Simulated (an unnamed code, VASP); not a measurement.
**Two plane-wave programs on PtS2**

INCAR

```
ALGO = Normal ; EDIFF = 1E-6
ENCUT = 520 ; GGA = PE
ISIF = 2 ; ISMEAR = 0
LASPH = True ; LCHARG = False
LREAL = False ; LWAVE = False
NBANDS = 18 ; NELM = 100
PREC = Accurate ; SIGMA = 0.02
```

File KPOINTS:

```
k-points
0
Gamma
  12 12 4
```

File POSCAR:

```
PtS2
1.0
    3.5765169778      0.0000000000      0.0000000000
   -1.7882584889      3.0973545598      0.0000000000
    0.0000000000      0.0000000000      6.4970108268
Pt S
1 2
Direct
    0.0000000000      0.0000000000      0.0000000000
    0.3333333333      0.6666666667      0.1889487783
    0.6666666667      0.3333333333      0.8110512217
```

Input for the unnamed code:

```yaml
crystal:
  lattice:
    - [3.5765169778, 0.0, 0.0]
    - [-1.7882584889, 3.0973545598, 0.0]
    - [0.0, 0.0, 6.4970108268]
  atoms:
    - { symbol: Pt, position: [0.0, 0.0, 0.0] }
    - { symbol: S, position: [0.3333333333, 0.6666666667, 0.1889487783] }
    - { symbol: S, position: [0.6666666667, 0.3333333333, 0.8110512217] }
basis:
  ecutwfc: 420
kpoints:
  mp_grid: { grid: [12, 12, 4] }
hamiltonian:
  xc: pbe
scf:
  occupations: { method: gaussian, width: 0.02 }
  n_extra_bands: 12
output:
  forces: false
  stress: false
  eigenvalues: true
  optics: { e_range: [0, 14], sigma: 0.1, nscf_kmesh: { grid: [18, 18, 6] } }
checkpoint:
  read: start.run
  write: ck
  compress: false
  write_wavefunctions: false
  write_every: 100000
```

Alike in both runs: task single point; functional PBE; k mesh 12 × 12 × 4; occupations gaussian, width 0.02 eV; no spin polarisation.

|  | VASP | unnamed code |
| --- | --- | --- |
| version | VASP 6.6.1 | unnamed code |
| potentials or method | VASP PAW PBE potentials, release 64 (Pt, S) | scalar-relativistic, plane waves, PAW |
| plane-wave cutoff (eV) | 520 | 420 |
| valence electrons in the cell | 22 | 30 |

```csv
,VASP,unnamed code,unnamed code less VASP
gap on the k mesh at the Fermi level (eV),1.50,1.49,-0.005
least direct gap on the mesh (eV),1.57,1.57,-0.005
```

VASP's potentials hold 22 valence electrons a cell and the unnamed code's 30, so a difference there can come from the potentials and not from the codes.

Spin-orbit coupling is off throughout.

Cost of the runs:

|  | unnamed code | VASP |
| --- | --- | --- |
| wall time | 123 s | not given |
| run on | 1 thread | 1 core |
| processor | Arm Neoverse V2 | AMD EPYC 9R45 (Zen 5) |
| launch command | `dft run input.yaml --threads 1 --pin off --max-ram 2560MiB --backend cpu --events-out ev --progress --plain --runs-dir out` | `mpirun -np 1 vasp_std > vasp.out` |

Each run was timed once on a shared host, so it is rough. A run may also have computed things that aren't shown. The unnamed code was a development build.
